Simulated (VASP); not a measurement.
# LiF (Fm-3m) in VASP: further runs

Runs on LiF. Level: PBE. Tasks: single point.

Program: VASP 6.6.1. These are calculated values, not measurements. Logs are shortened: lines on timing, memory, paths and dates and some standing lists are left out, and cuts for length are marked.

**1. The cell of the first run**

The structure is cubic, space group Fm-3m (No. 225). The conventional cell has a = 4.186 Å, b = 4.186 Å, c = 4.186 Å, α = 90.00°, β = 90.00°, γ = 90.00°. Li (site symmetry m-3m) has 6 F at 2.09 Å within 2.8 Å. F (site symmetry m-3m) has 6 Li at 2.09 Å within 2.8 Å.

**2. Single point, PBE (9.17 Å³/atom)**

INCAR

```
SYSTEM = LiF
PREC = Accurate ; ENCUT = 750
EDIFF = 1E-6 ; ISMEAR = 0
SIGMA = 0.02 ; LREAL = .False.
LASPH = .True. ; NELM = 120
ALGO = Normal ; ISIF = 2
LWAVE = .False. ; LCHARG = .False.
GGA = PE ; NBANDS = 12
GGA_COMPAT = .False.
```

KPOINTS

```
regular mesh
0
Gamma
  10 10 10
  0 0 0
```

POSCAR

```
LiF
1.0
    0.0000000000      2.0931096241      2.0931096241
    2.0931096241      0.0000000000      2.0931096241
    2.0931096241      2.0931096241      0.0000000000
Li F
1 1
Direct
    0.0000000000      0.0000000000      0.0000000000
    0.5000000000      0.5000000000      0.5000000000
```

Potentials or basis: VASP PAW PBE potentials, release 64 (Li_sv, F).

Command:

```console
$ cat potpaw_PBE.64/Li_sv/POTCAR potpaw_PBE.64/F/POTCAR > POTCAR
$ mpirun -np 1 vasp_std > vasp.out
```

OUTCAR:

```text
SYSTEM = LiF
   PREC = Accurate
   ENCUT = 750
   EDIFF = 1E-6
   ISMEAR = 0
   LREAL = .False.
   LASPH = .True.
   NELM = 120
   ISIF = 2
   GGA = PE

 ion  position               nearest neighbor table
   1  0.000  0.000  0.000-   2 2.09   2 2.09   2 2.09   2 2.09   2 2.09   2 2.09
   2  0.500  0.500  0.500-   1 2.09   1 2.09   1 2.09   1 2.09   1 2.09   1 2.09

  LATTYP: Found a face centered cubic cell.
 ALAT       =     4.1862192482

  Lattice vectors:

 A1 = (   0.0000000000,   2.0931096241,   2.0931096241)
 A2 = (   2.0931096241,   0.0000000000,   2.0931096241)
 A3 = (   2.0931096241,   2.0931096241,   0.0000000000)

Analysis of symmetry for initial positions (statically):
=====================================================================
 Subroutine PRICEL returns:
 Original cell was already a primitive cell.

 Routine SETGRP: Setting up the symmetry group for a
 face centered cubic supercell.

 Subroutine GETGRP returns: Found 48 space group operations
 (whereof 48 operations were pure point group operations)
 out of a pool of 48 trial point group operations.

The static configuration has the point symmetry O_h .

Analysis of symmetry for dynamics (positions and initial velocities):
=====================================================================
 Subroutine PRICEL returns:
 Original cell was already a primitive cell.

 Routine SETGRP: Setting up the symmetry group for a
 face centered cubic supercell.

 Subroutine GETGRP returns: Found 48 space group operations
 (whereof 48 operations were pure point group operations)
 out of a pool of 48 trial point group operations.

The dynamic configuration has the point symmetry O_h .

 Subroutine INISYM returns: Found 48 space group operations
 (whereof 48 operations are pure point group operations),
 and found     1 'primitive' translations

----------------------------------------------------------------------------------------

                                     Primitive cell

  volume of cell :      18.3403

  direct lattice vectors                    reciprocal lattice vectors
     0.000000000  2.093109624  2.093109624    -0.238879032  0.238879032  0.238879032
     2.093109624  0.000000000  2.093109624     0.238879032 -0.238879032  0.238879032
     2.093109624  2.093109624  0.000000000     0.238879032  0.238879032 -0.238879032

  length of vectors
     2.960104018  2.960104018  2.960104018     0.413750620  0.413750620  0.413750620

  position of ions in fractional coordinates (direct lattice)
     0.000000000  0.000000000  0.000000000
     0.500000000  0.500000000  0.500000000

  ion indices of the primitive-cell ions
   primitive index   ion index
                 1           1
                 2           2

----------------------------------------------------------------------------------------

 KPOINTS: regular mesh

Automatic generation of k-mesh.
 Grid dimensions read from file:
 generate k-points for:   10   10   10

 Generating k-lattice:

  Cartesian coordinates                     Fractional coordinates (reciprocal lattice)
    -0.023887903  0.023887903  0.023887903     0.100000000  0.000000000  0.000000000
     0.023887903 -0.023887903  0.023887903     0.000000000  0.100000000  0.000000000
     0.023887903  0.023887903 -0.023887903     0.000000000  0.000000000  0.100000000

  Length of vectors
     0.041375062  0.041375062  0.041375062

  Shift w.r.t. Gamma in fractional coordinates (k-lattice)
     0.000000000  0.000000000  0.000000000

 Subroutine IBZKPT returns following result:
 ===========================================

 Found     47 irreducible k-points:

 Following reciprocal coordinates:
            Coordinates               Weight
  0.000000  0.000000  0.000000      1.000000
  0.100000  0.000000  0.000000      8.000000
  0.200000  0.000000  0.000000      8.000000
  0.300000  0.000000  0.000000      8.000000
  0.400000  0.000000  0.000000      8.000000
  0.500000  0.000000  0.000000      4.000000
[... 16 lines left out ...]
  0.300000  0.300000  0.000000      6.000000
  0.400000  0.300000  0.000000     24.000000
 [... further k-points ...]
   k-points           NKPTS =     47   k-points in BZ     NKDIM =     47   number of bands    NBANDS=     12
   number of dos      NEDOS =    301   number of ions     NIONS =      2
   total plane-waves  NPLWV =  21952
   dimension x,y,z NGX =    28 NGY =   28 NGZ =   28
   dimension x,y,z NGXF=    56 NGYF=   56 NGZF=   56
   ions per type =               1   1
   NGX,Y,Z   is equivalent  to a cutoff of  15.73, 15.73, 15.73 a.u.
   NGXF,Y,Z  is equivalent  to a cutoff of  31.45, 31.45, 31.45 a.u.
 SYSTEM =  LiF
   PREC   = accura    normal or accurate (medium, high low for compatibility)
   ISTART =      0    job   : 0-new  1-cont  2-samecut
   ICHARG =      2    charge: 1-file 2-atom 10-const
   ISPIN  =      1    spin polarized calculation?
   LNONCOLLINEAR =      F non collinear calculations
   LSORBIT =      F    spin-orbit coupling
   LASPH  =      T    aspherical Exc in radial PAW
   ENCUT  =  750.0 eV  55.12 Ry    7.42 a.u.   6.61  6.61  6.61*2*pi/ulx,y,z
   NELM   =    120;   NELMIN=  2; NELMDL= -5     # of ELM steps
   EDIFF  = 0.1E-05   stopping-criterion for ELM
   LREAL  =      F    real-space projection
   EDIFFG = 0.1E-04   stopping-criterion for IOM
   NSW    =      0    number of steps for IOM
   IBRION =     -1    ionic relax: 0-MD 1-quasi-New 2-CG
   NFREE  =      0    steps in history (QN), initial steepest desc. (CG)
   ISIF   =      2    stress and relaxation
   ISYM   =      2    0-nonsym 1-usesym 2-fastsym
   POTIM  = 0.5000    time-step for ionic-motion
   TEBEG  =    0.0;   TEEND  =   0.0 temperature during run
   PSTRESS=    0.0 pullay stress
   NELECT =      10.0000    total number of electrons
   NUPDOWN=      -1.0000    fix difference up-down
   EMIN   =  10.00;   EMAX   =-10.00  energy-range for DOS
   EFERMI =   0.00;   METHOD = LEGACY
   ISMEAR =     0;   SIGMA  =   0.02  broadening in eV -4-tet -1-fermi 0-gaus
   EFERMI_NEDOS =   21; number of points for ismear=-14 and -15
   IALGO  =     38    algorithm
   IMIX   =      4    mixing-type and parameters
     AMIX     =   0.40;   BMIX     =  1.00
     AMIX_MAG =   1.60;   BMIX_MAG =  1.00
  volume/ion in A,a.u.               =       9.17        61.88
  Fermi-wavevector in a.u.,A,eV,Ry     =   1.337436  2.527387 24.337201  1.788734
  Thomas-Fermi vector in A             =   2.465984
   LORBIT       =      0    0 simple, 1 ext, 2 COOP (PROOUT), +10 PAW based schemes
   GGA     = PE    functional components
   LHFCALC =     F    Hartree Fock is set to
   AEXX    =    0.0000 exact exchange contribution
   IVDW    =     0    specifies the selected vdW correction
   LEPSILON=     F    determine dielectric tensor
   LRPA    =     F    only Hartree local field effects (RPA)
 non-spin polarized calculation
 Gauss-broadening in eV      SIGMA  =   0.02
  energy-cutoff  :      750.00
  volume of cell :       18.34
 maximum number of plane-waves:       881
   NGX = 13   NGY = 13   NGZ = 13

 number of electron      10.0000000 magnetization

 Free energy of the ion-electron system (eV)
  ---------------------------------------------------
  ext. energy  EPLUGINS =         0.00000000
  ---------------------------------------------------
  free energy    TOTEN  =        -9.61882478 eV

  energy without entropy =       -9.61882478  energy(sigma->0) =       -9.61882478

 E-fermi :  -1.5369     XC(G=0):  -9.4341

 val. band max:       -1.6746215456   @ k =   0.0000   0.0000   0.0000
 cond. band min:       6.4480087060   @ k =   0.0000   0.0000   0.0000
 fundamental gap:      8.1226302517
 Fermi energy:        -1.5368906335

 k-point     1 :       0.0000    0.0000    0.0000
  band No.  band energies     occupation
      1     -42.8737      2.00000
      2     -21.3512      2.00000
      3      -1.6746      2.00000
      4      -1.6746      2.00000
      5      -1.6746      2.00000
      6       6.4480      0.00000
      7      20.8024      0.00000
      8      20.8024      0.00000
      9      20.8024      0.00000
     10      21.5265      0.00000
     11      21.5265      0.00000
     12      21.5265      0.00000

 k-point     2 :       0.1000    0.0000    0.0000
  band No.  band energies     occupation
      1     -42.8703      2.00000
      2     -21.3193      2.00000
      3      -1.9293      2.00000
      4      -1.6939      2.00000
      5      -1.6939      2.00000
      6       6.7399      0.00000
      7      18.5058      0.00000
      8      19.7582      0.00000
      9      19.7582      0.00000
     10      22.3093      0.00000
     11      22.4231      0.00000
     12      22.4231      0.00000

 k-point     3 :       0.2000    0.0000    0.0000
  band No.  band energies     occupation
      1     -42.8615      2.00000
      2     -21.2344      2.00000
      3      -2.5341      2.00000
      4      -1.7433      2.00000
      5      -1.7433      2.00000
      6       7.4188      0.00000
      7      16.1400      0.00000
      8      18.4083      0.00000
      9      18.4083      0.00000
     10      23.1565      0.00000
     11      23.6889      0.00000
     12      23.6889      0.00000
[... 286 lines left out ...]
 k-point    23 :       0.3000    0.3000    0.0000
  band No.  band energies     occupation
      1     -42.8439      2.00000
      2     -21.0206      2.00000
      3      -3.3150      2.00000
      4      -2.2302      2.00000
      5      -2.2302      2.00000
      6       9.5366      0.00000
      7      15.5997      0.00000
      8      16.1987      0.00000
      9      17.4860      0.00000
     10      17.4860      0.00000
     11      30.1779      0.00000
     12      31.0382      0.00000

 k-point    24 :       0.4000    0.3000    0.0000
  band No.  band energies     occupation
      1     -42.8373      2.00000
      2     -20.9361      2.00000
      3      -3.6579      2.00000
      4      -2.4077      2.00000
      5      -2.3132      2.00000
      6      10.3672      0.00000
      7      14.3933      0.00000
      8      15.6557      0.00000
      9      17.2420      0.00000
     10      18.3087      0.00000
     11      29.6911      0.00000
     12      31.2358      0.00000

 [... further k-points ...]

------------------------ aborting loop because EDIFF is reached ----------------------------------------

  FORCE on cell =-STRESS in cart. coord.  units (eV):
  Direction    XX          YY          ZZ          XY          YZ          ZX
  --------------------------------------------------------------------------------------
  -------------------------------------------------------------------------------------
  Total       -0.6194765     -0.6194765     -0.6194765      0.0000000      0.0000000      0.0000000
  in kB      -54.1164719    -54.1164719    -54.1164719      0.0000000      0.0000000      0.0000000
  external PRESSURE =     -54.1164719 kB  Pullay stress =       0.0000000 kB

 VOLUME and BASIS-vectors are now :
 -----------------------------------------------------------------------------
  energy-cutoff  :      750.00
  volume of cell :       18.34
      direct lattice vectors                 reciprocal lattice vectors
     0.000000000  2.093109624  2.093109624    -0.238879032  0.238879032  0.238879032
     2.093109624  0.000000000  2.093109624     0.238879032 -0.238879032  0.238879032
     2.093109624  2.093109624  0.000000000     0.238879032  0.238879032 -0.238879032

 POSITION                                       TOTAL-FORCE (eV/Angst)
 -----------------------------------------------------------------------------------
      0.00000      0.00000      0.00000         0.000000      0.000000      0.000000
      2.09311      2.09311      2.09311         0.000000     -0.000000     -0.000000
 -----------------------------------------------------------------------------------
    total drift:                                0.000000      0.000000      0.000000

  FREE ENERGIE OF THE ION-ELECTRON SYSTEM (eV)
  ---------------------------------------------------
  free  energy   TOTEN  =        -9.6188247846 eV

  energy  without entropy=       -9.6188247846  energy(sigma->0) =       -9.61882478
```

It took 13 s on 1 thread of Intel Xeon 8481C, shared host; peak memory 0.15 GiB.

Results:

- Free energy: -9.6188 eV
- Pressure: -5.4 GPa
- Band gap on the k mesh: 8.12 eV

Levels at points of the mesh, in eV from the valence-band top:
```csv
k point,band 3,band 4,band 5,band 6,band 7,band 8
"(0.00, 0.00, 0.00)",0.00,0.00,0.00,8.12,22.48,22.48
"(0.50, 0.00, 0.00)",-2.19,-0.19,-0.19,10.19,15.41,17.98
"(0.50, 0.50, 0.00)",-2.54,-0.84,-0.84,13.77,15.92,16.09
```

Caveat: the cell stands under tension. A k mesh can miss the band edges.

**3. Single point, PBE**

This run uses another cell than the first one, of 8.41 Å³/atom.

INCAR

```
ALGO = Normal
EDIFF = 1E-6
ENCUT = 750
GGA = PE
GGA_COMPAT = False
ISIF = 2
ISMEAR = 0
LASPH = True
LCHARG = True
LELF = True
LREAL = False
LVHAR = True
LWAVE = False
NBANDS = 12
NELM = 120
PREC = Accurate
SIGMA = 0.02
```

KPOINTS

```
k-points
0
Gamma
  10 10 10
```

POSCAR

```
LiF
1.0
    0.0000000000      2.0338385521      2.0338385521
    2.0338385521      0.0000000000      2.0338385521
    2.0338385521      2.0338385521      0.0000000000
Li F
1 1
Direct
    0.0000000000      0.0000000000      0.0000000000
    0.5000000000      0.5000000000      0.5000000000
```

Potentials or basis: VASP PAW PBE potentials, release 64 (Li_sv, F).

Command:

```console
$ cat potpaw_PBE.64/Li_sv/POTCAR potpaw_PBE.64/F/POTCAR > POTCAR
$ mpirun -np 1 vasp_std > vasp.out
```

It took 35 s on 1 thread of Intel Xeon 8481C, shared host; peak memory 0.15 GiB.

The run converged. Its results:

```yaml
Free_energy: -9.6451 eV
Pressure: -0.7 GPa
Band_gap_on_the_k_mesh: 8.82 eV
```

Levels at points of the mesh, in eV from the valence-band top:
```
           k point  band 3  band 4  band 5  band 6  band 7  band 8
(0.00, 0.00, 0.00)    0.00    0.00    0.00    8.82   23.58   23.58
(0.50, 0.00, 0.00)   -2.43   -0.22   -0.22   10.62   16.38   18.67
(0.50, 0.50, 0.00)   -2.88   -0.96   -0.96   14.54   16.34   17.08
```

A k mesh can miss the band edges. As with any semilocal functional, this PBE gap is likely too small.
